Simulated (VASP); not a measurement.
# PbSe (I4/mmm) in VASP: a series of runs, part 2 of 2

VASP 6.6.1. The steps go on from the part before.

## (3) Single point, r2SCAN (uniaxial y strain -1.1%)

Input file POSCAR:

```
PbSe
1.0
    0.0000000000      3.0346949060      3.0696893648
    3.0696893648      0.0000000000      3.0696893648
    3.0696893648      3.0346949060      0.0000000000
Pb Se
1 1
Direct
    0.0000000000      0.0000000000      0.0000000000
    0.5000000000      0.5000000000      0.5000000000
```

Input file INCAR.step1:

```
SYSTEM = PbSe
PREC = Accurate
ENCUT = 550
ISMEAR = 0
SIGMA = 0.01
LREAL = .FALSE.
LASPH = .TRUE.
NELM = 120
NBANDS = 17
GGA = PE
ALGO = Normal
EDIFF = 1E-5
LWAVE = .TRUE.
LCHARG = .FALSE.
GGA_COMPAT = .FALSE.
```

Input file INCAR.step2:

```
SYSTEM = PbSe
PREC = Accurate
ENCUT = 550
EDIFF = 1E-6
ISMEAR = 0
SIGMA = 0.01
LREAL = .FALSE.
LASPH = .TRUE.
NELM = 120
ALGO = Normal
ISIF = 2
LWAVE = .FALSE.
LCHARG = .TRUE.
METAGGA = R2SCAN
LMIXTAU = .TRUE.
LELF = .TRUE.
LVHAR = .TRUE.
NBANDS = 17
ISTART = 1
GGA_COMPAT = .FALSE.
```

Input file KPOINTS:

```
Automatic mesh
0
G
  8 8 8
  0 0 0
```

Potentials or basis: VASP PAW PBE potentials, release 64 (Pb_d, Se).

On the command line:

```bash
$ cat potpaw_PBE.64/Pb_d/POTCAR potpaw_PBE.64/Se/POTCAR > POTCAR
$ cp INCAR.step1 INCAR
$ mpirun -np 1 vasp_std > vasp.out
$ cp INCAR.step2 INCAR
$ mpirun -np 1 vasp_std > vasp.out
```

OUTCAR:

```text
SYSTEM = PbSe
   PREC = Accurate
   ENCUT = 550
   EDIFF = 1E-6
   ISMEAR = 0
   LREAL = .FALSE.
   LASPH = .TRUE.
   NELM = 120
   ISIF = 2
   METAGGA = R2SCAN
   ISTART = 1

 ion  position               nearest neighbor table
   1  0.000  0.000  0.000-   2 3.03   2 3.03   2 3.07   2 3.07   2 3.07   2 3.07
   2  0.500  0.500  0.500-   1 3.03   1 3.03   1 3.07   1 3.07   1 3.07   1 3.07

  LATTYP: Found a body centered tetragonal cell.
 ALAT       =     4.3411963320
 C/A-ratio  =     1.3980915277

  Lattice vectors:

 A1 = (   0.0000000000,  -3.0346949060,   3.0696893648)
 A2 = (   0.0000000000,  -3.0346949060,  -3.0696893648)
 A3 = (   3.0696893648,   3.0346949060,   0.0000000000)

Analysis of symmetry for initial positions (statically):
=====================================================================
 Subroutine PRICEL returns:
 Original cell was already a primitive cell.

 Routine SETGRP: Setting up the symmetry group for a
 body centered tetragonal supercell.

 Subroutine GETGRP returns: Found 16 space group operations
 (whereof 16 operations were pure point group operations)
 out of a pool of 16 trial point group operations.

The static configuration has the point symmetry D_4h.

Analysis of symmetry for dynamics (positions and initial velocities):
=====================================================================
 Subroutine PRICEL returns:
 Original cell was already a primitive cell.

 Routine SETGRP: Setting up the symmetry group for a
 body centered tetragonal supercell.

 Subroutine GETGRP returns: Found 16 space group operations
 (whereof 16 operations were pure point group operations)
 out of a pool of 16 trial point group operations.

The dynamic configuration has the point symmetry D_4h.

 Subroutine INISYM returns: Found 16 space group operations
 (whereof 16 operations are pure point group operations),
 and found     1 'primitive' translations

[... 111 lines left out ...]
   IALGO  =     38    algorithm
   IMIX   =      4    mixing-type and parameters
     AMIX     =   0.40;   BMIX     =  1.00
     AMIX_MAG =   1.60;   BMIX_MAG =  1.00
  volume/ion in A,a.u.               =      28.60       192.97
  Fermi-wavevector in a.u.,A,eV,Ry     =   1.153383  2.179578 18.099725  1.330292
  Thomas-Fermi vector in A             =   2.290027
   LORBIT       =      0    0 simple, 1 ext, 2 COOP (PROOUT), +10 PAW based schemes
   METAGGA = R2SCAN    functional components
   LHFCALC =     F    Hartree Fock is set to
   AEXX    =    0.0000 exact exchange contribution
   IVDW    =     0    specifies the selected vdW correction
   LEPSILON=     F    determine dielectric tensor
   LRPA    =     F    only Hartree local field effects (RPA)
 non-spin polarized calculation
 Gauss-broadening in eV      SIGMA  =   0.01
  energy-cutoff  :      550.00
  volume of cell :       57.19
 maximum number of plane-waves:      1699
 NGX is ok and might be reduce to    36

 number of electron      20.0000000 magnetization

 Free energy of the ion-electron system (eV)
  ---------------------------------------------------
  ext. energy  EPLUGINS =         0.00000000
  ---------------------------------------------------
  free energy    TOTEN  =       -71.92798590 eV

  energy without entropy =      -71.92798590  energy(sigma->0) =      -71.92798590

 E-fermi :   5.0810     XC(G=0): -10.0809

 val. band max:        4.9612100056   @ k =   0.5000   0.0000  -0.0000
 cond. band min:       5.5268573245   @ k =   0.5000   0.0000  -0.0000
 fundamental gap:      0.5656473189
 Fermi energy:         5.0809615471

 k-point     1 :       0.0000    0.0000    0.0000
  band No.  band energies     occupation
      1     -12.5227      2.00000
      2     -12.5208      2.00000
      3     -12.5192      2.00000
      4     -12.5192      2.00000
      5     -12.5144      2.00000
      6      -9.2237      2.00000
[... 457 lines left out ...]
      4     -12.4982      2.00000
      5     -12.4884      2.00000
      6      -8.3679      2.00000
[... 9 lines left out ...]
     16      15.1280      0.00000
     17      16.8285      0.00000

 [... further k-points ...]

------------------------ aborting loop because EDIFF is reached ----------------------------------------

  FORCE on cell =-STRESS in cart. coord.  units (eV):
  Direction    XX          YY          ZZ          XY          YZ          ZX
  --------------------------------------------------------------------------------------
  -------------------------------------------------------------------------------------
  Total        0.4267788      0.9806078      0.4267788      0.0000000      0.0000000      0.0000000
  in kB       11.9558251     27.4708458     11.9558251      0.0000000      0.0000000      0.0000000
  external PRESSURE =      17.1274987 kB  Pullay stress =       0.0000000 kB

 VOLUME and BASIS-vectors are now :
 -----------------------------------------------------------------------------
  energy-cutoff  :      550.00
  volume of cell :       57.19
      direct lattice vectors                 reciprocal lattice vectors
     0.000000000  3.034694906  3.069689365    -0.162882931  0.164761208  0.162882931
     3.069689365  0.000000000  3.069689365     0.162882931 -0.164761208  0.162882931
     3.069689365  3.034694906  0.000000000     0.162882931  0.164761208 -0.162882931

 POSITION                                       TOTAL-FORCE (eV/Angst)
 -----------------------------------------------------------------------------------
      0.00000      0.00000      0.00000        -0.000000      0.000000      0.000000
      3.06969      3.03469      3.06969         0.000000      0.000000     -0.000000
 -----------------------------------------------------------------------------------
    total drift:                               -0.000000      0.000000      0.000000

  FREE ENERGIE OF THE ION-ELECTRON SYSTEM (eV)
  ---------------------------------------------------
  free  energy   TOTEN  =       -71.9279859016 eV

  energy  without entropy=      -71.9279859016  energy(sigma->0) =      -71.92798590
```

OUTCAR.step1:

```text
SYSTEM = PbSe
   PREC = Accurate
   ENCUT = 550
   ISMEAR = 0
   LREAL = .FALSE.
   LASPH = .TRUE.
[... 703 lines left out ...]
      0.00000      0.00000      0.00000         0.000000      0.000000      0.000000
      3.06969      3.03469      3.06969         0.000000      0.000000     -0.000000
 -----------------------------------------------------------------------------------
    total drift:                               -0.000000      0.000000      0.000000

  FREE ENERGIE OF THE ION-ELECTRON SYSTEM (eV)
  ---------------------------------------------------
  free  energy   TOTEN  =        -8.1738005757 eV

  energy  without entropy=       -8.1738005757  energy(sigma->0) =       -8.17380058
```

OSZICAR.step1:

```text
N       E                     dE             d eps       ncg     rms          rms(c)
DAV:   1     0.159791232262E+03    0.15979E+03   -0.98162E+03  2014   0.125E+03
DAV:   2     0.385152829230E+01   -0.15594E+03   -0.14994E+03  2118   0.314E+02
DAV:   3    -0.815816399876E+01   -0.12010E+02   -0.11838E+02  2592   0.918E+01
DAV:   4    -0.845127963603E+01   -0.29312E+00   -0.29289E+00  2542   0.156E+01
DAV:   5    -0.846068182487E+01   -0.94022E-02   -0.94016E-02  2893   0.276E+00    0.278E+00
DAV:   6    -0.817563615067E+01    0.28505E+00   -0.70060E-01  3100   0.577E+00    0.158E+00
DAV:   7    -0.817074815194E+01    0.48880E-02   -0.12022E-01  2467   0.167E+00    0.856E-01
DAV:   8    -0.817414170588E+01   -0.33936E-02   -0.12886E-02  2403   0.124E+00    0.156E-01
DAV:   9    -0.817373520975E+01    0.40650E-03   -0.27008E-03  3103   0.515E-01    0.504E-02
DAV:  10    -0.817379365364E+01   -0.58444E-04   -0.22144E-04  2371   0.852E-02    0.186E-02
DAV:  11    -0.817380057569E+01   -0.69221E-05   -0.65251E-05  2667   0.803E-02
   1 F= -.81738006E+01 E0= -.81738006E+01  d E =-.175221E-33
```

Wall time 4.1 min (1 thread of AMD EPYC 7R43 (Zen 3), shared host); peak memory 0.22 GiB.

What came out:

```
Free energy            : -71.9280 eV
Pressure               : 1.7 GPa
Band gap on the k mesh : 0.57 eV
```

Stress tensor (GPa, compression positive):
```
1.20 0.00 0.00
0.00 2.75 0.00
0.00 0.00 1.20
```

Caveat: the cell differs from its parent crystal (uniaxial y strain -1.1%); the PAW data sets were made with another functional, which shifts forces and pressure a little; spin-orbit coupling is left out, which moves the levels of the heavy elements.
